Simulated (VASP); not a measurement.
# Ta (Cmce) in VASP: relaxation of cell and atoms with PBE

Aim: the relaxation of cell and atoms of Ta with PBE.

Program: VASP 6.6.1. These are calculated values, not measurements. Logs are shortened: lines on timing, memory, paths and dates and some standing lists are left out, and cuts for length are marked.

## 1. The cell of the first run

Symmetry: Cmce, No. 64, orthorhombic system. The conventional cell has a = 5.585 Å, b = 3.691 Å, c = 7.528 Å, α = 90.00°, β = 90.00°, γ = 90.00°. Within 2.8 Å of Ta (site symmetry m) lie 3 Ta at 2.08 to 2.72 Å.

## 2. Relaxation of cell and atoms, PBE

Contents of INCAR:

```
PREC     = Accurate       # precision mode
ENCUT    = 600            # plane-wave cutoff, eV
EDIFF    = 1E-6           # SCF threshold, eV
ISMEAR   = 0              # smearing method
SIGMA    = 0.1            # smearing width, eV
LREAL    = F              # projectors in reciprocal space
LASPH    = T              # aspherical terms in the spheres
NELM     = 100            # most SCF steps
ALGO     = Fast           # electronic algorithm
ISIF     = 3              # what is computed and relaxed
LWAVE    = F              # write WAVECAR
LCHARG   = F              # write CHGCAR
GGA      = PE             # functional
IBRION   = 2              # ionic algorithm
NSW      = 90             # ionic steps
EDIFFG   = -0.04          # ionic threshold
```

Contents of KPOINTS:

```
Automatic mesh
0
Gamma
  6 6 2
```

Contents of POSCAR:

```
Ta
1.0
    2.7922747574     -1.8454800085      0.0000000000
    2.7922747574      1.8454800085      0.0000000000
    0.0000000000      0.0000000000      7.5281728814
Ta
4
Direct
    0.8500000000      0.1500000000      0.1170000000
    0.6500000000      0.3500000000      0.6170000000
    0.1500000000      0.8500000000      0.8830000000
    0.3500000000      0.6500000000      0.3830000000
```

Potentials or basis: VASP PAW PBE potentials, release 64 (Ta_pv).

The run is started by

```bash
$ cat potpaw_PBE.64/Ta_pv/POTCAR > POTCAR
$ mpirun -np 1 vasp_std > vasp.out
```

OUTCAR:

```text
PREC = Accurate
   ENCUT = 600
   EDIFF = 1E-6
   ISMEAR = 0
   LREAL = F
   LASPH = T
   NELM = 100
   ISIF = 3
   GGA = PE
   IBRION = 2
   NSW = 90
   EDIFFG = -0.04

 ion  position               nearest neighbor table
   1  0.850  0.150  0.117-   3 2.08   4 2.72   4 2.72   3 3.13   3 3.38   3 3.38   4 3.44   4 3.44

   2  0.650  0.350  0.617-   4 2.08   3 2.72   3 2.72   4 3.13   4 3.38   4 3.38   3 3.44   3 3.44

   3  0.150  0.850  0.883-   1 2.08   2 2.72   2 2.72   1 3.13   1 3.38   1 3.38   2 3.44   2 3.44

   4  0.350  0.650  0.383-   2 2.08   1 2.72   1 2.72   2 3.13   2 3.38   2 3.38   1 3.44   1 3.44

  LATTYP: Found a base centered orthorhombic cell.
 ALAT       =     3.6909600170
 B/A-ratio  =     1.5130344109
 C/A-ratio  =     2.0396246090

  Lattice vectors:

 A1 = (  -2.7922747574,  -1.8454800085,   0.0000000000)
 A2 = (   2.7922747574,  -1.8454800085,   0.0000000000)
 A3 = (   0.0000000000,   0.0000000000,   7.5281728814)

Analysis of symmetry for initial positions (statically):
=====================================================================
 Subroutine PRICEL returns:
 Original cell was already a primitive cell.

 Routine SETGRP: Setting up the symmetry group for a
 base centered orthorhombic supercell.

 Subroutine GETGRP returns: Found  8 space group operations
 (whereof  4 operations were pure point group operations)
 out of a pool of  8 trial point group operations.

The static configuration has the point symmetry C_2h.
 The point group associated with its full space group is D_2h.

Analysis of symmetry for dynamics (positions and initial velocities):
=====================================================================
 Subroutine PRICEL returns:
 Original cell was already a primitive cell.

 Routine SETGRP: Setting up the symmetry group for a
 base centered orthorhombic supercell.

 Subroutine GETGRP returns: Found  8 space group operations
 (whereof  4 operations were pure point group operations)
 out of a pool of  8 trial point group operations.

The dynamic configuration has the point symmetry C_2h.
 The point group associated with its full space group is D_2h.

 Subroutine INISYM returns: Found  8 space group operations
 (whereof  4 operations are pure point group operations),
 and found     1 'primitive' translations

----------------------------------------------------------------------------------------

                                     Primitive cell

  volume of cell :      77.5867

  direct lattice vectors                    reciprocal lattice vectors
     2.792274757 -1.845480009  0.000000000     0.179065473 -0.270932222  0.000000000
     2.792274757  1.845480009  0.000000000     0.179065473  0.270932222  0.000000000
     0.000000000  0.000000000  7.528172881     0.000000000  0.000000000  0.132834356

  length of vectors
     3.347027753  3.347027753  7.528172881     0.324759469  0.324759469  0.132834356

  position of ions in fractional coordinates (direct lattice)
     0.850000000  0.150000000  0.117000000
     0.650000000  0.350000000  0.617000000
     0.150000000  0.850000000  0.883000000
     0.350000000  0.650000000  0.383000000

  ion indices of the primitive-cell ions
   primitive index   ion index
                 1           1
                 2           2
                 3           3
                 4           4

----------------------------------------------------------------------------------------

 KPOINTS: Automatic mesh

Automatic generation of k-mesh.
 Grid dimensions read from file:
 generate k-points for:    6    6    2

 Generating k-lattice:

  Cartesian coordinates                     Fractional coordinates (reciprocal lattice)
     0.029844245 -0.045155370  0.000000000     0.166666667  0.000000000  0.000000000
     0.029844245  0.045155370  0.000000000     0.000000000  0.166666667  0.000000000
     0.000000000  0.000000000  0.066417178     0.000000000  0.000000000  0.500000000

  Length of vectors
     0.054126578  0.054126578  0.066417178

  Shift w.r.t. Gamma in fractional coordinates (k-lattice)
     0.000000000  0.000000000  0.000000000

 Subroutine IBZKPT returns following result:
 ===========================================

 Found     26 irreducible k-points:

 Following reciprocal coordinates:
            Coordinates               Weight
  0.000000  0.000000  0.000000      1.000000
  0.166667  0.000000  0.000000      4.000000
  0.333333  0.000000  0.000000      4.000000
  0.500000 -0.000000  0.000000      2.000000
  0.166667  0.166667  0.000000      2.000000
  0.333333  0.166667  0.000000      4.000000
[... 16 lines left out ...]
  0.333333  0.333333  0.500000      2.000000
  0.500000  0.333333  0.500000      4.000000
 [... further k-points ...]
   k-points           NKPTS =     26   k-points in BZ     NKDIM =     26   number of bands    NBANDS=     26
   number of dos      NEDOS =    301   number of ions     NIONS =      4
   total plane-waves  NPLWV =  47040
   dimension x,y,z NGX =    28 NGY =   28 NGZ =   60
   dimension x,y,z NGXF=    56 NGYF=   56 NGZF=  120
   ions per type =               4
   NGX,Y,Z   is equivalent  to a cutoff of  13.91, 13.91, 13.25 a.u.
   NGXF,Y,Z  is equivalent  to a cutoff of  27.82, 27.82, 26.50 a.u.
 SYSTEM =  unknown system
   PREC   = accura    normal or accurate (medium, high low for compatibility)
   ISTART =      0    job   : 0-new  1-cont  2-samecut
   ICHARG =      2    charge: 1-file 2-atom 10-const
   ISPIN  =      1    spin polarized calculation?
   LNONCOLLINEAR =      F non collinear calculations
   LSORBIT =      F    spin-orbit coupling
   LASPH  =      T    aspherical Exc in radial PAW
   ENCUT  =  600.0 eV  44.10 Ry    6.64 a.u.   6.68  6.68 15.04*2*pi/ulx,y,z
   NELM   =    100;   NELMIN=  2; NELMDL= -5     # of ELM steps
   EDIFF  = 0.1E-05   stopping-criterion for ELM
   LREAL  =      F    real-space projection
   EDIFFG = -.4E-01   stopping-criterion for IOM
   NSW    =     90    number of steps for IOM
   IBRION =      2    ionic relax: 0-MD 1-quasi-New 2-CG
   NFREE  =      1    steps in history (QN), initial steepest desc. (CG)
   ISIF   =      3    stress and relaxation
   ISYM   =      2    0-nonsym 1-usesym 2-fastsym
   POTIM  = 0.5000    time-step for ionic-motion
   TEBEG  =    0.0;   TEEND  =   0.0 temperature during run
   PSTRESS=    0.0 pullay stress
   NELECT =      44.0000    total number of electrons
   NUPDOWN=      -1.0000    fix difference up-down
   EMIN   =  10.00;   EMAX   =-10.00  energy-range for DOS
   EFERMI =   0.00;   METHOD = LEGACY
   ISMEAR =     0;   SIGMA  =   0.10  broadening in eV -4-tet -1-fermi 0-gaus
   EFERMI_NEDOS =   21; number of points for ismear=-14 and -15
   IALGO  =     68    algorithm
   IMIX   =      4    mixing-type and parameters
     AMIX     =   0.40;   BMIX     =  1.00
     AMIX_MAG =   1.60;   BMIX_MAG =  1.00
  volume/ion in A,a.u.               =      19.40       130.90
  Fermi-wavevector in a.u.,A,eV,Ry     =   1.355075  2.560721 24.983406  1.836229
  Thomas-Fermi vector in A             =   2.482193
   LORBIT       =      0    0 simple, 1 ext, 2 COOP (PROOUT), +10 PAW based schemes
   GGA     = PE    functional components
   LHFCALC =     F    Hartree Fock is set to
   AEXX    =    0.0000 exact exchange contribution
   IVDW    =     0    specifies the selected vdW correction
   LEPSILON=     F    determine dielectric tensor
   LRPA    =     F    only Hartree local field effects (RPA)
 conjugate gradient relaxation of ions
 non-spin polarized calculation
 RMM-DIIS sequential band-by-band and
 Gauss-broadening in eV      SIGMA  =   0.10
  energy-cutoff  :      600.00
  volume of cell :       77.59
 maximum number of plane-waves:      2624
   NGX = 13   NGY = 13   NGZ = 31

--------------------------------------- Ionic step        1  -------------------------------------------

 number of electron      43.9999993 magnetization

 Free energy of the ion-electron system (eV)
  ---------------------------------------------------
  ext. energy  EPLUGINS =         0.00000000
  ---------------------------------------------------
  free energy    TOTEN  =       -40.72004313 eV

  energy without entropy =      -40.70884246  energy(sigma->0) =      -40.71444279

------------------------ aborting loop because EDIFF is reached ----------------------------------------

  FORCE on cell =-STRESS in cart. coord.  units (eV):
  Direction    XX          YY          ZZ          XY          YZ          ZX
  --------------------------------------------------------------------------------------
  -------------------------------------------------------------------------------------
  Total      -13.2793410      8.8114225     34.0896511      0.0000000      0.0000000      0.0000000
  in kB     -274.2205706    181.9573208    703.9568896      0.0000000      0.0000000      0.0000000
  external PRESSURE =     203.8978799 kB  Pullay stress =       0.0000000 kB
[... 95 lines left out ...]
  FREE ENERGIE OF THE ION-ELECTRON SYSTEM (eV)
  ---------------------------------------------------
  free  energy   TOTEN  =       -43.0703478685 eV

  energy  without entropy=      -43.0238957712  energy(sigma->0) =      -43.04712182

 E-fermi :   3.7008     XC(G=0): -11.0197

 val. band max:        3.6648996662   @ k =   0.5000  -0.0000   0.5000
 cond. band min:       3.7015083090   @ k =   0.1667   0.0000   0.5000
 fundamental gap:      0.0366086428
 Fermi energy:         3.7007546406

 k-point     1 :       0.0000    0.0000    0.0000
  band No.  band energies     occupation
      1     -31.0795      2.00000
      2     -31.0284      2.00000
      3     -30.9118      2.00000
      4     -30.9035      2.00000
      5     -30.6491      2.00000
      6     -30.6472      2.00000
[... 685 lines left out ...]
     25       5.3880      0.00000
     26       5.3886      0.00000

 [... further k-points ...]

[... ionic steps 4 to 25 ...]

--------------------------------------- Ionic step       26  -------------------------------------------

 number of electron      44.0000011 magnetization

------------------------ aborting loop because EDIFF is reached ----------------------------------------
[... 71 lines left out ...]
--------------------------------------- Ionic step       28  -------------------------------------------

 number of electron      44.0000012 magnetization

 Free energy of the ion-electron system (eV)
  ---------------------------------------------------
  ext. energy  EPLUGINS =         0.00000000
  ---------------------------------------------------
  free energy    TOTEN  =       -47.14514947 eV

  energy without entropy =      -47.10626867  energy(sigma->0) =      -47.12570907

 E-fermi :   5.2903     XC(G=0): -12.5233

 val. band max:        5.2889839996   @ k =   0.5000   0.1667   0.0000
 cond. band min:       5.2965634002   @ k =   0.3333   0.3333   0.0000
 fundamental gap:      0.0075794005
 Fermi energy:         5.2903055525

 k-point     1 :       0.0000    0.0000    0.0000
  band No.  band energies     occupation
      1     -28.9123      2.00000
      2     -28.3797      2.00000
      3     -28.3729      2.00000
      4     -28.1863      2.00000
      5     -28.0037      2.00000
      6     -28.0003      2.00000
[... 685 lines left out ...]
     25       8.3826      0.00000
     26       8.3826      0.00000

 [... further k-points ...]

------------------------ aborting loop because EDIFF is reached ----------------------------------------

  FORCE on cell =-STRESS in cart. coord.  units (eV):
  Direction    XX          YY          ZZ          XY          YZ          ZX
  --------------------------------------------------------------------------------------
  -------------------------------------------------------------------------------------
  Total       -0.1471204      0.0964065      0.0075428      0.0000000     -0.0000000      0.0000000
  in kB       -3.2109908      2.1041299      0.1646258      0.0000000     -0.0000000      0.0000000
  external PRESSURE =      -0.3140783 kB  Pullay stress =       0.0000000 kB
[... 19 lines left out ...]
  FREE ENERGIE OF THE ION-ELECTRON SYSTEM (eV)
  ---------------------------------------------------
  free  energy   TOTEN  =       -47.1451494681 eV

  energy  without entropy=      -47.1062686717  energy(sigma->0) =      -47.12570907

 reached required accuracy - stopping structural energy minimisation
```

Run time: 13 min. Hardware: 1 thread of AMD EPYC 9R45 (Zen 5), shared host; peak memory 0.21 GiB.

Results:

| Quantity | Value |
| --- | --- |
| Free energy | -47.1451 eV |
| Relaxed volume | 18.35 Å³/atom |
| Relaxed cell | a = 2.886 Å, b = 2.886 Å, c = 9.336 Å, α = 90.00°, β = 90.00°, γ = 70.77° |
| Space group after relaxing (to 0.1 Å) | Im-3m (No. 229) |
| Energy gained by relaxing | 1606.3 meV/atom |
| Ionic steps | 28 |
| Pressure after relaxing | 0.0 GPa |
| Largest force after relaxing | 0.021 eV/Å |
| Band gap on the k mesh | zero (bands 22 and 23 overlap by 1.62 eV) |

Forces in eV/Å, atoms in the order of the input:
```
Ta   0.000 -0.018  0.012
Ta   0.000  0.018  0.012
Ta   0.000  0.018 -0.012
Ta   0.000 -0.018 -0.012
```

The path:
```tsv
step	energy change (eV)	largest force (eV/Å)	pressure (GPa)	volume (Å³)
1	0.0000	9.4540	20.39	77.59
2	-1.8331	1.3019	-11.08	101.72
3	-2.3503	1.5389	-13.67	99.16
4	-2.8585	1.6800	-15.69	96.59
5	-4.1916	1.7276	-15.70	87.61
6	-4.0493	1.3489	-8.33	82.72
7	-4.2456	1.5434	-13.94	85.99
8	-5.2986	2.6064	19.60	69.44
9	-5.4813	2.3523	8.14	73.27
10	-6.1246	0.5455	0.76	73.54
11	-6.1261	0.4974	0.39	73.52
12	-6.1275	0.5169	0.57	73.53
13	-6.2332	0.4680	-1.06	74.08
14	-6.3140	0.2048	-4.46	75.44
15	-6.3338	0.3122	-3.62	75.00
16	-6.3569	0.2246	2.81	72.46
17	-6.3624	0.2488	0.73	73.23
18	-6.3859	0.2125	0.66	73.13
19	-6.4043	0.1461	0.68	72.94
20	-6.4120	0.1069	-0.95	73.59
21	-6.4125	0.0937	-1.50	73.82
22	-6.4172	0.0747	-1.08	73.67
23	-6.4224	0.0386	-0.23	73.40
24	-6.4202	0.0494	1.55	72.84
25	-6.4234	0.0201	0.31	73.21
26	-6.4235	0.0168	0.42	73.18
27	-6.4246	0.0138	0.19	73.30
28	-6.4251	0.0213	-0.03	73.41
```

Final structure:
```
CELL_PARAMETERS angstrom
2.35286 -1.67101 0.00000
2.35286 1.67101 0.00000
0.00000 0.00000 9.33550
ATOMIC_POSITIONS crystal
Ta 0.74840 0.25160 0.12485
Ta 0.75160 0.24840 0.62485
Ta 0.25160 0.74840 0.87515
Ta 0.24840 0.75160 0.37515
```

Caveat: the k points lie up to 0.38 Å⁻¹ apart in the final cell, too coarse for converged energies and pressures of a metal; a cell axis changed by over 15 % at a fixed basis, so the end point is rough; spin-orbit coupling is left out, which moves the levels of the heavy elements.
